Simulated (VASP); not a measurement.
A run of VASP 6.6.1 is set up as follows.

Contents of INCAR:

```
PREC = Accurate
ENCUT = 600
EDIFF = 1E-6
ISMEAR = 0
SIGMA = 0.1
LREAL = F
LASPH = T
NELM = 120
ALGO = Normal
ISIF = 2
LWAVE = F
LCHARG = T
GGA = PE
LELF = T
LVHAR = T
NBANDS = 26
GGA_COMPAT = F
```

KPOINTS

```
regular mesh
0
Gamma
  6 6 2
```

Contents of POSCAR:

```
CuI
1.0
    4.3823811596      0.0000000000      0.0000000000
   -2.1911905798      3.7952534132      0.0000000000
    0.0000000000      0.0000000000      8.2007813070
Cu I
2 2
Direct
    0.3333333333      0.6666666667      0.2500000000
    0.6666666667      0.3333333333      0.7500000000
    0.3333333333      0.6666666667      0.7500000000
    0.6666666667      0.3333333333      0.2500000000
```

Potentials or basis: VASP PAW PBE potentials, release 64 (Cu, I).

Run with:

```bash
$ cat potpaw_PBE.64/Cu/POTCAR potpaw_PBE.64/I/POTCAR > POTCAR
$ mpirun -np 1 vasp_std > vasp.out
```

**Question.** Predict the band gap on the k mesh.

**Answer.** 1.18 eV.

**Question.** What does it give for the pressure?

**Answer.** 0.2 GPa.

Stress tensor (GPa, compression positive):
```
0.25 0.00 0.00
0.00 0.25 0.00
0.00 0.00 0.01
```

Caveat: spin-orbit coupling is left out, which moves the levels of the heavy elements. A k mesh can miss the band edges.

Timing: the PBE single point behind this (4 atoms in its input) took 1.8 min of wall time on one MPI rank of virtual AMD Turin. The host was shared with other jobs, which can slow a run.
